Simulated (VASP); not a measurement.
# SiC (F-43m) in VASP: a series of runs

SiC is run at these levels: PBE+D3(BJ); tasks: relaxation of cell and atoms, single point.

Everything below comes from runs of VASP 6.6.1. Logs are shortened: lines on timing, memory, paths and dates and some standing lists are left out, and cuts for length are marked.

### 1 The cell of the first run

Symmetry: F-43m, No. 216, cubic system. Conventional cell: a = 3.918 Å, b = 3.918 Å, c = 3.918 Å, α = 90.00°, β = 90.00°, γ = 90.00°. Within 2.3 Å of Si (site symmetry -43m) lie 4 C at 1.70 Å. Within 2.3 Å of C (site symmetry -43m) lie 4 Si at 1.70 Å.

### 2 Relaxation of cell and atoms, PBE+D3(BJ), target pressure 187.5 GPa, at which the enthalpy is minimised

INCAR

```
SYSTEM = SiC
PREC     = Accurate       ! precision mode
ENCUT    = 600            ! plane-wave cutoff, eV
EDIFF    = 1E-7           ! SCF threshold, eV
ISMEAR   = 0              ! smearing method
SIGMA    = 0.02           ! smearing width, eV
LREAL    = .FALSE.        ! projectors in reciprocal space
LASPH    = .TRUE.         ! aspherical terms in the spheres
NELM     = 120            ! most SCF steps
ALGO     = Normal         ! electronic algorithm
ISIF     = 3              ! what is computed and relaxed
LWAVE    = .FALSE.        ! write WAVECAR
LCHARG   = .FALSE.        ! write CHGCAR
GGA      = PE             ! functional
IVDW     = 12             ! dispersion correction
IBRION   = 2              ! ionic algorithm
NSW      = 70             ! ionic steps
EDIFFG   = -0.004         ! ionic threshold
PSTRESS  = 1875.0       
GGA_COMPAT= .FALSE.      
NELMIN   = 4
```

KPOINTS

```
Automatic mesh
0
G
  16 16 16
  0 0 0
```

POSCAR

```
SiC
1.0
    0.0000000000      1.9589738812      1.9589738812
    1.9589738812      0.0000000000      1.9589738812
    1.9589738812      1.9589738812      0.0000000000
Si C
1 1
Direct
    0.0000000000      0.0000000000      0.0000000000
    0.2500000000      0.2500000000      0.2500000000
```

Potentials or basis: VASP PAW PBE potentials, release 64 (Si, C).

The run is started by

```console
> cat potpaw_PBE.64/Si/POTCAR potpaw_PBE.64/C/POTCAR > POTCAR
> mpirun -np 1 vasp_std > vasp.out
```

OUTCAR:

```text
SYSTEM = SiC
   PREC = Accurate
   ENCUT = 600
   EDIFF = 1E-7
   ISMEAR = 0
   LREAL = .FALSE.
   LASPH = .TRUE.
   NELM = 120
   ISIF = 3
   GGA = PE
   IVDW = 12
   IBRION = 2
   NSW = 70
   EDIFFG = -0.004
   PSTRESS = 1875.0
   NELMIN = 4
 IVDW          = 12

 ion  position               nearest neighbor table
   1  0.000  0.000  0.000-   2 1.70   2 1.70   2 1.70   2 1.70
   2  0.250  0.250  0.250-   1 1.70   1 1.70   1 1.70   1 1.70

  LATTYP: Found a face centered cubic cell.
 ALAT       =     3.9179477624

  Lattice vectors:

 A1 = (   0.0000000000,   1.9589738812,   1.9589738812)
 A2 = (   1.9589738812,   0.0000000000,   1.9589738812)
 A3 = (   1.9589738812,   1.9589738812,   0.0000000000)

Analysis of symmetry for initial positions (statically):
=====================================================================
 Subroutine PRICEL returns:
 Original cell was already a primitive cell.

 Routine SETGRP: Setting up the symmetry group for a
 face centered cubic supercell.

 Subroutine GETGRP returns: Found 24 space group operations
 (whereof 24 operations were pure point group operations)
 out of a pool of 48 trial point group operations.

The static configuration has the point symmetry T_d .

Analysis of symmetry for dynamics (positions and initial velocities):
=====================================================================
 Subroutine PRICEL returns:
 Original cell was already a primitive cell.

 Routine SETGRP: Setting up the symmetry group for a
 face centered cubic supercell.

 Subroutine GETGRP returns: Found 24 space group operations
 (whereof 24 operations were pure point group operations)
 out of a pool of 48 trial point group operations.

The dynamic configuration has the point symmetry T_d .

 Subroutine INISYM returns: Found 24 space group operations
 (whereof 24 operations are pure point group operations),
 and found     1 'primitive' translations

----------------------------------------------------------------------------------------

                                     Primitive cell

  volume of cell :      15.0354

  direct lattice vectors                    reciprocal lattice vectors
     0.000000000  1.958973881  1.958973881    -0.255235664  0.255235664  0.255235664
     1.958973881  0.000000000  1.958973881     0.255235664 -0.255235664  0.255235664
     1.958973881  1.958973881  0.000000000     0.255235664  0.255235664 -0.255235664

  length of vectors
     2.770407431  2.770407431  2.770407431     0.442081139  0.442081139  0.442081139

  position of ions in fractional coordinates (direct lattice)
     0.000000000  0.000000000  0.000000000
     0.250000000  0.250000000  0.250000000

  ion indices of the primitive-cell ions
   primitive index   ion index
                 1           1
                 2           2

----------------------------------------------------------------------------------------

 KPOINTS: Automatic mesh

Automatic generation of k-mesh.
 Grid dimensions read from file:
 generate k-points for:   16   16   16

 Generating k-lattice:

  Cartesian coordinates                     Fractional coordinates (reciprocal lattice)
    -0.015952229  0.015952229  0.015952229     0.062500000  0.000000000  0.000000000
     0.015952229 -0.015952229  0.015952229     0.000000000  0.062500000  0.000000000
     0.015952229  0.015952229 -0.015952229     0.000000000  0.000000000  0.062500000

  Length of vectors
     0.027630071  0.027630071  0.027630071

  Shift w.r.t. Gamma in fractional coordinates (k-lattice)
     0.000000000  0.000000000  0.000000000

 Subroutine IBZKPT returns following result:
 ===========================================

 Found    145 irreducible k-points:

 Following reciprocal coordinates:
            Coordinates               Weight
  0.000000  0.000000  0.000000      1.000000
  0.062500  0.000000  0.000000      8.000000
  0.125000  0.000000  0.000000      8.000000
  0.187500  0.000000  0.000000      8.000000
  0.250000  0.000000  0.000000      8.000000
  0.312500  0.000000  0.000000      8.000000
[... 16 lines left out ...]
 -0.125000  0.062500  0.000000     24.000000
 -0.062500  0.062500  0.000000     12.000000
 [... further k-points ...]
   k-points           NKPTS =    145   k-points in BZ     NKDIM =    145   number of bands    NBANDS=      8
   number of dos      NEDOS =    301   number of ions     NIONS =      2
   total plane-waves  NPLWV =  13824
   dimension x,y,z NGX =    24 NGY =   24 NGZ =   24
   dimension x,y,z NGXF=    48 NGYF=   48 NGZF=   48
   ions per type =               1   1
   NGX,Y,Z   is equivalent  to a cutoff of  14.40, 14.40, 14.40 a.u.
   NGXF,Y,Z  is equivalent  to a cutoff of  28.80, 28.80, 28.80 a.u.
 SYSTEM =  SiC
   PREC   = accura    normal or accurate (medium, high low for compatibility)
   ISTART =      0    job   : 0-new  1-cont  2-samecut
   ICHARG =      2    charge: 1-file 2-atom 10-const
   ISPIN  =      1    spin polarized calculation?
   LNONCOLLINEAR =      F non collinear calculations
   LSORBIT =      F    spin-orbit coupling
   LASPH  =      T    aspherical Exc in radial PAW
   ENCUT  =  600.0 eV  44.10 Ry    6.64 a.u.   5.53  5.53  5.53*2*pi/ulx,y,z
   NELM   =    120;   NELMIN=  4; NELMDL= -5     # of ELM steps
   EDIFF  = 0.1E-06   stopping-criterion for ELM
   LREAL  =      F    real-space projection
   EDIFFG = -.4E-02   stopping-criterion for IOM
   NSW    =     70    number of steps for IOM
   IBRION =      2    ionic relax: 0-MD 1-quasi-New 2-CG
   NFREE  =      1    steps in history (QN), initial steepest desc. (CG)
   ISIF   =      3    stress and relaxation
   ISYM   =      2    0-nonsym 1-usesym 2-fastsym
   POTIM  = 0.5000    time-step for ionic-motion
   TEBEG  =    0.0;   TEEND  =   0.0 temperature during run
   PSTRESS= 1875.0 pullay stress
   NELECT =       8.0000    total number of electrons
   NUPDOWN=      -1.0000    fix difference up-down
   EMIN   =  10.00;   EMAX   =-10.00  energy-range for DOS
   EFERMI =   0.00;   METHOD = LEGACY
   ISMEAR =     0;   SIGMA  =   0.02  broadening in eV -4-tet -1-fermi 0-gaus
   EFERMI_NEDOS =   21; number of points for ismear=-14 and -15
   IALGO  =     38    algorithm
   IMIX   =      4    mixing-type and parameters
     AMIX     =   0.40;   BMIX     =  1.00
     AMIX_MAG =   1.60;   BMIX_MAG =  1.00
  volume/ion in A,a.u.               =       7.52        50.73
  Fermi-wavevector in a.u.,A,eV,Ry     =   1.326578  2.506869 23.943664  1.759810
  Thomas-Fermi vector in A             =   2.455955
   LORBIT       =      0    0 simple, 1 ext, 2 COOP (PROOUT), +10 PAW based schemes
   GGA     = PE    functional components
   LHFCALC =     F    Hartree Fock is set to
   AEXX    =    0.0000 exact exchange contribution
   IVDW    =    12    specifies the selected vdW correction
   LEPSILON=     F    determine dielectric tensor
   LRPA    =     F    only Hartree local field effects (RPA)
 conjugate gradient relaxation of ions
 non-spin polarized calculation
 Gauss-broadening in eV      SIGMA  =   0.02
  energy-cutoff  :      600.00
  volume of cell :       15.04
 maximum number of plane-waves:       531
 NGX is ok and might be reduce to    24

--------------------------------------- Ionic step        1  -------------------------------------------

 number of electron       8.0000000 magnetization

 Free energy of the ion-electron system (eV)
  ---------------------------------------------------
  ext. energy  EPLUGINS =         0.00000000
  ---------------------------------------------------
  free energy    TOTEN  =       -13.15500176 eV

  energy without entropy =      -13.15500176  energy(sigma->0) =      -13.15500176

------------------------ aborting loop because EDIFF is reached ----------------------------------------

 Edisp (eV)   -0.83004

 E8    (eV) :    -0.3111

  FORCE on cell =-STRESS in cart. coord.  units (eV):
  Direction    XX          YY          ZZ          XY          YZ          ZX
  --------------------------------------------------------------------------------------
  -------------------------------------------------------------------------------------
  Total      11.67815    11.67815    11.67815     0.00000     0.00000     0.00000
  in kB    1244.42542  1244.42542  1244.42542     0.00000     0.00000     0.00000
  external pressure =     -630.57 kB  Pullay stress =     1875.00 kB

 VOLUME and BASIS-vectors are now :
 -----------------------------------------------------------------------------
  energy-cutoff  :      600.00
  volume of cell :       15.04
      direct lattice vectors                 reciprocal lattice vectors
     0.000000000  1.958973881  1.958973881    -0.255235664  0.255235664  0.255235664
     1.958973881  0.000000000  1.958973881     0.255235664 -0.255235664  0.255235664
     1.958973881  1.958973881  0.000000000     0.255235664  0.255235664 -0.255235664
[... 134 lines left out ...]
  FREE ENERGIE OF THE ION-ELECTRON SYSTEM (eV)
  ---------------------------------------------------
  free  energy   TOTEN  =       -12.8082156166 eV

  energy  without entropy=      -12.8082156166  energy(sigma->0) =      -12.80821562

  enthalpy is  TOTEN    =         3.3462734306 eV   P V=       16.1544890472

--------------------------------------- Ionic step        5  -------------------------------------------

 number of electron       8.0000000 magnetization

 Free energy of the ion-electron system (eV)
  ---------------------------------------------------
  ext. energy  EPLUGINS =         0.00000000
  ---------------------------------------------------
  free energy    TOTEN  =       -11.85345919 eV

  energy without entropy =      -11.85345919  energy(sigma->0) =      -11.85345919

 E-fermi :  13.5582     XC(G=0): -13.2328

 val. band max:       13.3851114454   @ k =  -0.0625   0.0625   0.0000
 cond. band min:      14.2493839694   @ k =   0.5000   0.5000   0.0000
 fundamental gap:      0.8642725241
 Fermi energy:        13.5582027756

 k-point     1 :       0.0000    0.0000    0.0000
  band No.  band energies     occupation
      1      -5.5701      2.00000
      2      13.3694      2.00000
      3      13.3694      2.00000
      4      13.3694      2.00000
      5      24.2012      0.00000
      6      24.2012      0.00000
      7      24.2012      0.00000
      8      24.6370      0.00000

 k-point     2 :       0.0625    0.0000    0.0000
  band No.  band energies     occupation
      1      -5.4663      2.00000
      2      12.9161      2.00000
      3      13.3158      2.00000
      4      13.3158      2.00000
      5      24.0297      0.00000
      6      24.3362      0.00000
      7      24.3362      0.00000
      8      25.0151      0.00000
[... 221 lines left out ...]
 k-point    23 :      -0.1250    0.0625    0.0000
  band No.  band energies     occupation
      1      -4.9154      2.00000
      2      11.1805      2.00000
      3      12.5081      2.00000
      4      13.3307      2.00000
      5      23.6734      0.00000
      6      24.5761      0.00000
      7      24.9861      0.00000
      8      25.8170      0.00000

 k-point    24 :      -0.0625    0.0625    0.0000
  band No.  band energies     occupation
      1      -5.2935      2.00000
      2      12.4079      2.00000
      3      12.8887      2.00000
      4      13.3851      2.00000
      5      23.8486      0.00000
      6      24.3857      0.00000
      7      24.7100      0.00000
      8      25.4047      0.00000

 [... further k-points ...]

------------------------ aborting loop because EDIFF is reached ----------------------------------------

 Edisp (eV)   -0.90763

 E8    (eV) :    -0.3402

  FORCE on cell =-STRESS in cart. coord.  units (eV):
  Direction    XX          YY          ZZ          XY          YZ          ZX
  --------------------------------------------------------------------------------------
  -------------------------------------------------------------------------------------
  Total      16.10745    16.10745    16.10745    -0.00000    -0.00000     0.00000
  in kB    1875.04539  1875.04539  1875.04539    -0.00000    -0.00000     0.00000
  external pressure =        0.05 kB  Pullay stress =     1875.00 kB

 VOLUME and BASIS-vectors are now :
 -----------------------------------------------------------------------------
  energy-cutoff  :      600.00
  volume of cell :       13.76
      direct lattice vectors                 reciprocal lattice vectors
     0.000000000  1.902093339  1.902093339    -0.262868278  0.262868278  0.262868278
     1.902093339  0.000000000  1.902093339     0.262868278 -0.262868278  0.262868278
     1.902093339  1.902093339 -0.000000000     0.262868278  0.262868278 -0.262868278

 POSITION                                       TOTAL-FORCE (eV/Angst)
 -----------------------------------------------------------------------------------
      0.00000      0.00000      0.00000        -0.000000     -0.000000     -0.000000
      0.95105      0.95105      0.95105         0.000000      0.000000      0.000000
 -----------------------------------------------------------------------------------
    total drift:                               -0.000000     -0.000000     -0.000000

  FREE ENERGIE OF THE ION-ELECTRON SYSTEM (eV)
  ---------------------------------------------------
  free  energy   TOTEN  =       -12.7610863638 eV

  energy  without entropy=      -12.7610863638  energy(sigma->0) =      -12.76108636

  enthalpy is  TOTEN    =         3.3459693023 eV   P V=       16.1070556661

 reached required accuracy - stopping structural energy minimisation
```

Run time: 46 s. Hardware: 1 thread of Intel Xeon 8481C, shared host; peak memory 0.17 GiB.

What came out:

| Item | Value |
| --- | --- |
| Free energy | -12.7611 eV |
| Relaxed volume | 6.88 Å³/atom |
| Relaxed cell | a = 2.690 Å, b = 2.690 Å, c = 2.690 Å, α = 60.00°, β = 60.00°, γ = 60.00° |
| Space group after relaxing (to 0.1 Å) | F-43m (No. 216) |
| Energy change on relaxing (the run minimises the enthalpy) | +612.0 meV/atom |
| Ionic steps | 5 |
| Pressure after relaxing | 187.5 GPa |
| Band gap on the k mesh | 0.86 eV (least direct gap 4.80 eV) |
| Dispersion energy per atom | -0.454 eV |

Step by step:
```
step  energy change (eV)  largest force (eV/Å)  pressure (GPa)  volume (Å³)
   1              0.0000                0.0000          124.44        15.04
   2             11.6227                0.0000          701.17         9.47
   3              0.9914                0.0000          175.80        13.97
   4              1.1768                0.0000          185.14        13.80
   5              1.2240                0.0000          187.50        13.76
```

Final structure:
```
Si C
1.0
     0.00000    1.90209    1.90209
     1.90209    0.00000    1.90209
     1.90209    1.90209    0.00000
Si C
1 1
Direct
  0.00000 0.00000 0.00000
  0.25000 0.25000 0.25000
```

Caveat: the cell is relaxed towards a set pressure, so the run minimises the enthalpy, not the energy.

(Continued in part 2 of 2.)
